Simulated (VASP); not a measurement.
# Hg (P6_3/mmc) in VASP: a series of runs

Hg is run at these levels: revPBE; tasks: single point.

Everything below comes from runs of VASP 6.6.1. Logs are shortened: lines on timing, memory, paths and dates and some standing lists are left out, and cuts for length are marked.

**1. The cell of the first run**

The structure is hexagonal, space group P6_3/mmc (No. 194). Conventional cell: a = 5.312 Å, b = 5.312 Å, c = 17.085 Å, α = 90.00°, β = 90.00°, γ = 120.00°.

**2. Single point, revPBE (104.36 Å³/atom)**

File INCAR:

```
ALGO = Normal
EDIFF = 1E-7
ENCUT = 520
GGA = RE
ISIF = 2
ISMEAR = -1
LASPH = T
LCHARG = F
LREAL = F
LWAVE = F
NBANDS = 32
NELM = 100
PREC = Accurate
SIGMA = 0.1
```

File KPOINTS:

```
k-points
0
Gamma
  8 8 2
```

File POSCAR:

```
Hg
1.0
    5.3115876754      0.0000000000      0.0000000000
   -2.6557938377      4.5999698613      0.0000000000
    0.0000000000      0.0000000000     17.0846985619
Hg
4
Direct
    0.0000000000      0.0000000000      0.0000000000
    0.0000000000      0.0000000000      0.5000000000
    0.3333333333      0.6666666667      0.2500000000
    0.6666666667      0.3333333333      0.7500000000
```

Potentials or basis: VASP PAW PBE potentials, release 64 (Hg).

The run is started by

```bash
$ cat potpaw_PBE.64/Hg/POTCAR > POTCAR
$ mpirun -np 1 vasp_std > vasp.out
```

OUTCAR:

```text
EDIFF = 1E-7
   ENCUT = 520
   GGA = RE
   ISIF = 2
   ISMEAR = -1
   LASPH = T
   LREAL = F
   NELM = 100
   PREC = Accurate

 ion  position               nearest neighbor table
   1  0.000  0.000  0.000-
   2  0.000  0.000  0.500-
   3  0.333  0.667  0.250-
   4  0.667  0.333  0.750-

  LATTYP: Found a hexagonal cell.
 ALAT       =     5.3115876754
 C/A-ratio  =     3.2164956329

  Lattice vectors:

 A1 = (   5.3115876754,   0.0000000000,   0.0000000000)
 A2 = (  -2.6557938377,   4.5999698613,   0.0000000000)
 A3 = (   0.0000000000,   0.0000000000,  17.0846985619)

Analysis of symmetry for initial positions (statically):
=====================================================================
 Subroutine PRICEL returns:
 Original cell was already a primitive cell.

 Routine SETGRP: Setting up the symmetry group for a
 hexagonal supercell.

 Subroutine GETGRP returns: Found 24 space group operations
 (whereof 12 operations were pure point group operations)
 out of a pool of 24 trial point group operations.

The static configuration has the point symmetry D_3d.
 The point group associated with its full space group is D_6h.

Analysis of symmetry for dynamics (positions and initial velocities):
=====================================================================
 Subroutine PRICEL returns:
 Original cell was already a primitive cell.

 Routine SETGRP: Setting up the symmetry group for a
 hexagonal supercell.

 Subroutine GETGRP returns: Found 24 space group operations
 (whereof 12 operations were pure point group operations)
 out of a pool of 24 trial point group operations.

The dynamic configuration has the point symmetry D_3d.
 The point group associated with its full space group is D_6h.

 Subroutine INISYM returns: Found 24 space group operations
 (whereof 12 operations are pure point group operations),
 and found     1 'primitive' translations

----------------------------------------------------------------------------------------

                                     Primitive cell

  volume of cell :     417.4329

  direct lattice vectors                    reciprocal lattice vectors
     5.311587675  0.000000000  0.000000000     0.188267626  0.108696364  0.000000000
    -2.655793838  4.599969861  0.000000000     0.000000000  0.217392729  0.000000000
     0.000000000  0.000000000 17.084698562     0.000000000  0.000000000  0.058531908

  length of vectors
     5.311587675  5.311587675 17.084698562     0.217392729  0.217392729  0.058531908

  position of ions in fractional coordinates (direct lattice)
     0.000000000  0.000000000  0.000000000
     0.000000000  0.000000000  0.500000000
     0.333333333  0.666666667  0.250000000
     0.666666667  0.333333333  0.750000000

  ion indices of the primitive-cell ions
   primitive index   ion index
                 1           1
                 2           2
                 3           3
                 4           4

----------------------------------------------------------------------------------------

 KPOINTS: k-points

Automatic generation of k-mesh.
 Grid dimensions read from file:
 generate k-points for:    8    8    2

 Generating k-lattice:

  Cartesian coordinates                     Fractional coordinates (reciprocal lattice)
     0.023533453  0.013587046  0.000000000     0.125000000  0.000000000  0.000000000
     0.000000000  0.027174091  0.000000000     0.000000000  0.125000000  0.000000000
     0.000000000  0.000000000  0.029265954     0.000000000  0.000000000  0.500000000

  Length of vectors
     0.027174091  0.027174091  0.029265954

  Shift w.r.t. Gamma in fractional coordinates (k-lattice)
     0.000000000  0.000000000  0.000000000

 Subroutine IBZKPT returns following result:
 ===========================================

 Found     20 irreducible k-points:

 Following reciprocal coordinates:
            Coordinates               Weight
  0.000000  0.000000  0.000000      1.000000
  0.125000  0.000000  0.000000      6.000000
  0.250000  0.000000  0.000000      6.000000
  0.375000  0.000000  0.000000      6.000000
  0.500000  0.000000  0.000000      3.000000
  0.125000  0.125000  0.000000      6.000000
[... 12 lines left out ...]
  0.250000  0.250000  0.500000      6.000000
  0.375000  0.250000  0.500000      6.000000
   k-points           NKPTS =     20   k-points in BZ     NKDIM =     20   number of bands    NBANDS=     32
   number of dos      NEDOS =    301   number of ions     NIONS =      4
   total plane-waves  NPLWV = 204800
   dimension x,y,z NGX =    40 NGY =   40 NGZ =  128
   dimension x,y,z NGXF=    80 NGYF=   80 NGZF=  256
   ions per type =               4
   NGX,Y,Z   is equivalent  to a cutoff of  12.52, 12.52, 12.46 a.u.
   NGXF,Y,Z  is equivalent  to a cutoff of  25.04, 25.04, 24.91 a.u.
 SYSTEM =  unknown system
   PREC   = accura    normal or accurate (medium, high low for compatibility)
   ISTART =      0    job   : 0-new  1-cont  2-samecut
   ICHARG =      2    charge: 1-file 2-atom 10-const
   ISPIN  =      1    spin polarized calculation?
   LNONCOLLINEAR =      F non collinear calculations
   LSORBIT =      F    spin-orbit coupling
   LASPH  =      T    aspherical Exc in radial PAW
   ENCUT  =  520.0 eV  38.22 Ry    6.18 a.u.   9.88  9.88 31.77*2*pi/ulx,y,z
   NELM   =    100;   NELMIN=  2; NELMDL= -5     # of ELM steps
   EDIFF  = 0.1E-06   stopping-criterion for ELM
   LREAL  =      F    real-space projection
   EDIFFG = 0.1E-05   stopping-criterion for IOM
   NSW    =      0    number of steps for IOM
   IBRION =     -1    ionic relax: 0-MD 1-quasi-New 2-CG
   NFREE  =      0    steps in history (QN), initial steepest desc. (CG)
   ISIF   =      2    stress and relaxation
   ISYM   =      2    0-nonsym 1-usesym 2-fastsym
   POTIM  = 0.5000    time-step for ionic-motion
   TEBEG  =    0.0;   TEEND  =   0.0 temperature during run
   PSTRESS=    0.0 pullay stress
   NELECT =      48.0000    total number of electrons
   NUPDOWN=      -1.0000    fix difference up-down
   EMIN   =  10.00;   EMAX   =-10.00  energy-range for DOS
   EFERMI =   0.00;   METHOD = LEGACY
   ISMEAR =    -1;   SIGMA  =   0.10  broadening in eV -4-tet -1-fermi 0-gaus
   EFERMI_NEDOS =   21; number of points for ismear=-14 and -15
   IALGO  =     38    algorithm
   IMIX   =      4    mixing-type and parameters
     AMIX     =   0.40;   BMIX     =  1.00
     AMIX_MAG =   1.60;   BMIX_MAG =  1.00
  volume/ion in A,a.u.               =     104.36       704.24
  Fermi-wavevector in a.u.,A,eV,Ry     =   0.796085  1.504383  8.622720  0.633752
  Thomas-Fermi vector in A             =   1.902540
   LORBIT       =      0    0 simple, 1 ext, 2 COOP (PROOUT), +10 PAW based schemes
   GGA     = RE    functional components
   LHFCALC =     F    Hartree Fock is set to
   AEXX    =    0.0000 exact exchange contribution
   IVDW    =     0    specifies the selected vdW correction
   LEPSILON=     F    determine dielectric tensor
   LRPA    =     F    only Hartree local field effects (RPA)
 non-spin polarized calculation
  energy-cutoff  :      520.00
  volume of cell :      417.43
 maximum number of plane-waves:     11268
 NGX is ok and might be reduce to    40

 number of electron      48.0000009 magnetization

 Free energy of the ion-electron system (eV)
  ---------------------------------------------------
  ext. energy  EPLUGINS =         0.00000000
  ---------------------------------------------------
  free energy    TOTEN  =        -0.03588766 eV

  energy without entropy =       -0.03588766  energy(sigma->0) =       -0.03588766

 E-fermi :  -2.6818     XC(G=0):  -4.3214

 val. band max:       -4.9826088199   @ k =   0.2500   0.2500   0.0000
 cond. band min:      -0.6377180440   @ k =   0.0000   0.0000   0.0000
 fundamental gap:      4.3448907759
 Fermi energy:        -2.6817954766

 k-point     1 :       0.0000    0.0000    0.0000
  band No.  band energies     occupation
      1      -8.2877      2.00000
      2      -8.2877      2.00000
      3      -8.2870      2.00000
      4      -8.2870      2.00000
      5      -8.2869      2.00000
      6      -8.2864      2.00000
[... 24 lines left out ...]
     31       2.4232      0.00000
     32       2.4275      0.00000

 k-point     2 :       0.1250    0.0000    0.0000
  band No.  band energies     occupation
      1      -8.2893      2.00000
      2      -8.2885      2.00000
      3      -8.2881      2.00000
      4      -8.2860      2.00000
      5      -8.2856      2.00000
      6      -8.2854      2.00000
[... 24 lines left out ...]
     31       2.0154      0.00000
     32       2.0414      0.00000

 k-point     3 :       0.2500    0.0000    0.0000
  band No.  band energies     occupation
      1      -8.2942      2.00000
      2      -8.2912      2.00000
      3      -8.2903      2.00000
      4      -8.2856      2.00000
      5      -8.2851      2.00000
      6      -8.2848      2.00000
[... 24 lines left out ...]
     31       1.6184      0.00000
     32       1.6772      0.00000

 k-point     4 :       0.3750    0.0000    0.0000
  band No.  band energies     occupation
      1      -8.2985      2.00000
      2      -8.2944      2.00000
      3      -8.2918      2.00000
      4      -8.2889      2.00000
      5      -8.2872      2.00000
      6      -8.2867      2.00000
[... 24 lines left out ...]
     31       1.4217      0.00000
     32       1.6474      0.00000

 k-point     5 :       0.5000    0.0000    0.0000
  band No.  band energies     occupation
      1      -8.3002      2.00000
      2      -8.2959      2.00000
      3      -8.2918      2.00000
      4      -8.2903      2.00000
      5      -8.2894      2.00000
      6      -8.2876      2.00000
[... 444 lines left out ...]
     31       1.3787      0.00000
     32       1.3787      0.00000

 k-point    18 :       0.3750    0.1250    0.5000
  band No.  band energies     occupation
      1      -8.2951      2.00000
      2      -8.2951      2.00000
      3      -8.2888      2.00000
      4      -8.2888      2.00000
      5      -8.2856      2.00000
      6      -8.2856      2.00000
[... 24 lines left out ...]
     31       1.2247      0.00000
     32       1.2247      0.00000

 k-point    19 :       0.2500    0.2500    0.5000
  band No.  band energies     occupation
      1      -8.2918      2.00000
      2      -8.2918      2.00000
      3      -8.2879      2.00000
      4      -8.2879      2.00000
      5      -8.2829      2.00000
      6      -8.2829      2.00000
[... 24 lines left out ...]
     31       0.9688      0.00000
     32       0.9688      0.00000

 k-point    20 :       0.3750    0.2500    0.5000
  band No.  band energies     occupation
      1      -8.2931      2.00000
      2      -8.2931      2.00000
      3      -8.2868      2.00000
      4      -8.2868      2.00000
      5      -8.2817      2.00000
      6      -8.2817      2.00000
[... 24 lines left out ...]
     31       0.7395      0.00000
     32       0.7395      0.00000

------------------------ aborting loop because EDIFF is reached ----------------------------------------

  FORCE on cell =-STRESS in cart. coord.  units (eV):
  Direction    XX          YY          ZZ          XY          YZ          ZX
  --------------------------------------------------------------------------------------
  -------------------------------------------------------------------------------------
  Total        0.0836525      0.0836525      0.0915646      0.0000000      0.0000000      0.0000000
  in kB        0.3210723      0.3210723      0.3514403      0.0000000      0.0000000      0.0000000
  external PRESSURE =       0.3311950 kB  Pullay stress =       0.0000000 kB

 VOLUME and BASIS-vectors are now :
 -----------------------------------------------------------------------------
  energy-cutoff  :      520.00
  volume of cell :      417.43
      direct lattice vectors                 reciprocal lattice vectors
     5.311587675  0.000000000  0.000000000     0.188267626  0.108696364  0.000000000
    -2.655793838  4.599969861  0.000000000     0.000000000  0.217392729  0.000000000
     0.000000000  0.000000000 17.084698562     0.000000000  0.000000000  0.058531908

 POSITION                                       TOTAL-FORCE (eV/Angst)
 -----------------------------------------------------------------------------------
      0.00000      0.00000      0.00000        -0.000000      0.000000      0.000000
      0.00000      0.00000      8.54235        -0.000000      0.000000      0.000000
     -0.00000      3.06665      4.27117         0.000000     -0.000000      0.000000
      2.65579      1.53332     12.81352        -0.000000      0.000000     -0.000000
 -----------------------------------------------------------------------------------
    total drift:                                0.000000     -0.000000      0.000000

  FREE ENERGIE OF THE ION-ELECTRON SYSTEM (eV)
  ---------------------------------------------------
  free  energy   TOTEN  =        -0.0358876576 eV

  energy  without entropy=       -0.0358876563  energy(sigma->0) =       -0.03588766
```

It took 2.2 min on 1 thread of Intel Xeon 6975P-C (Granite Rapids), shared host; peak memory 0.55 GiB.

What came out:

```
Free energy            : -0.0359 eV
Pressure               : 0.0 GPa
Band gap on the k mesh : 4.34 eV (least direct gap 4.38 eV)
```

Caveat: the nearest neighbours stand farther apart than a usual bond; the PAW data sets were made with another functional, which shifts forces and pressure a little; spin-orbit coupling is left out, which moves the levels of the heavy elements.

**3. Single point, revPBE (109.10 Å³/atom)**

This run uses another cell than the first one, of 109.10 Å³/atom.

File INCAR:

```
SYSTEM = Hg
PREC     = Accurate       ! precision mode
ENCUT    = 520            ! plane-wave cutoff, eV
EDIFF    = 1E-6           ! SCF threshold, eV
ISMEAR   = -1             ! smearing method
SIGMA    = 0.1            ! smearing width, eV
LREAL    = .False.        ! projectors in reciprocal space
LASPH    = .True.         ! aspherical terms in the spheres
NELM     = 60             ! most SCF steps
ALGO     = Normal         ! electronic algorithm
ISIF     = 2              ! what is computed and relaxed
LWAVE    = .False.        ! write WAVECAR
LCHARG   = .False.        ! write CHGCAR
GGA      = RE             ! functional
NBANDS   = 32             ! bands
```

File KPOINTS:

```
Automatic mesh
0
Gamma
  8 8 2
  0 0 0
```

File POSCAR:

```
Hg
1.0
    5.3908767930      0.0000000000      0.0000000000
   -2.6954383965      4.6686362514      0.0000000000
    0.0000000000      0.0000000000     17.3397316623
Hg
4
Direct
    0.0000000000      0.0000000000      0.0000000000
    0.0000000000      0.0000000000      0.5000000000
    0.3333333333      0.6666666667      0.2500000000
    0.6666666667      0.3333333333      0.7500000000
```

Potentials or basis: VASP PAW PBE potentials, release 64 (Hg).

The run is started by

```bash
$ cat potpaw_PBE.64/Hg/POTCAR > POTCAR
$ mpirun -np 1 vasp_std > vasp.out
```

It took 2 min on 1 thread of Intel Xeon 6975P-C (Granite Rapids), shared host; peak memory 0.57 GiB.

It converged, with:

| Quantity | Value |
| --- | --- |
| Free energy | -0.0420 eV |
| Pressure | 0.0 GPa |
| Band gap on the k mesh | 4.40 eV (least direct gap 4.44 eV) |

Levels at points of the mesh, in eV from the valence-band top:
```
           k point  band 22  band 23  band 24  band 25  band 26  band 27
(0.00, 0.00, 0.00)    -0.46    -0.46    -0.16     4.40     5.51     5.52
(0.50, 0.00, 0.00)    -0.10    -0.10    -0.01     4.43     4.54     4.83
(0.00, 0.00, 0.50)    -0.64    -0.25    -0.25     4.71     4.71     6.62
(0.50, 0.00, 0.50)    -0.16    -0.04    -0.04     4.53     4.53     4.80
```

Caveat: the nearest neighbours stand farther apart than a usual bond; the PAW data sets were made with another functional, which shifts forces and pressure a little; spin-orbit coupling is left out, which moves the levels of the heavy elements. A k mesh can miss the band edges.

**4. Single point, revPBE (113.85 Å³/atom)**

This run uses another cell than the first one, of 113.85 Å³/atom.

File INCAR:

```
SYSTEM = Hg
ALGO = Normal
EDIFF = 1E-7
ENCUT = 520
GGA = RE
ISIF = 2
ISMEAR = -1
LASPH = .True.
LCHARG = .False.
LREAL = .False.
LWAVE = .False.
NBANDS = 32
NELM = 60
PREC = Accurate
SIGMA = 0.1
```

File KPOINTS:

```
k-points
0
Gamma
  8 8 2
  0 0 0
```

File POSCAR:

```
Hg
1.0
    5.4678997248      0.0000000000      0.0000000000
   -2.7339498624      4.7353400670      0.0000000000
    0.0000000000      0.0000000000     17.5874755862
Hg
4
Direct
    0.0000000000      0.0000000000      0.0000000000
    0.0000000000      0.0000000000      0.5000000000
    0.3333333333      0.6666666667      0.2500000000
    0.6666666667      0.3333333333      0.7500000000
```

The run is started by

```bash
$ cat potpaw_PBE.64/Hg/POTCAR > POTCAR
$ mpirun -np 1 vasp_std > vasp.out
```

Run time: 2.6 min. Hardware: 1 thread of Intel Xeon 6975P-C (Granite Rapids), shared host; peak memory 0.64 GiB.

The run converged. Its results:

```
Free energy            : -0.0469 eV
Pressure               : 0.0 GPa
Band gap on the k mesh : 4.45 eV (least direct gap 4.49 eV)
```

Levels at points of the mesh, in eV from the valence-band top:
```csv
k point,band 20,band 21,band 22,band 23,band 24,band 25,band 26,band 27,band 28,band 29
"(0.00, 0.00, 0.00)",-3.24,-0.64,-0.42,-0.42,-0.14,4.45,5.50,5.50,7.05,7.05
"(0.50, 0.00, 0.00)",-3.24,-0.17,-0.09,-0.09,-0.01,4.48,4.59,4.86,5.02,5.75
"(0.00, 0.00, 0.50)",-3.24,-0.58,-0.58,-0.23,-0.23,4.74,4.74,6.56,6.56,7.11
"(0.50, 0.00, 0.50)",-3.24,-0.15,-0.15,-0.03,-0.03,4.58,4.58,4.84,4.84,6.06
```

Caveat: the nearest neighbours stand farther apart than a usual bond; the PAW data sets were made with another functional, which shifts forces and pressure a little; spin-orbit coupling is left out, which moves the levels of the heavy elements. A k mesh can miss the band edges.

**5. Summary**

| cell | gap on the mesh (eV) | pressure (GPa) |
| --- | --- | --- |
| a = 5.312, b = 5.312, c = 17.085 Å, angles 90.0, 90.0, 120.0°, 4 atoms | 4.34 | 0.0 |
| a = 5.391, b = 5.391, c = 17.340 Å, angles 90.0, 90.0, 120.0°, 4 atoms | 4.40 | 0.0 |
| a = 5.468, b = 5.468, c = 17.587 Å, angles 90.0, 90.0, 120.0°, 4 atoms | 4.45 | 0.0 |

Alike in all rows: task single point; level revPBE; potentials or basis VASP PAW PBE potentials, release 64 (Hg); no spin polarisation; k mesh 8 × 8 × 2; cutoff (eV) 520; smearing fermi-dirac 0.1 eV.

Caveats: the nearest neighbours stand farther apart than a usual bond; the PAW data sets were made with another functional, which shifts forces and pressure a little; spin-orbit coupling is left out, which moves the levels of the heavy elements.

Total energies depend on the potentials used, so only differences within one code and one set of settings carry meaning.
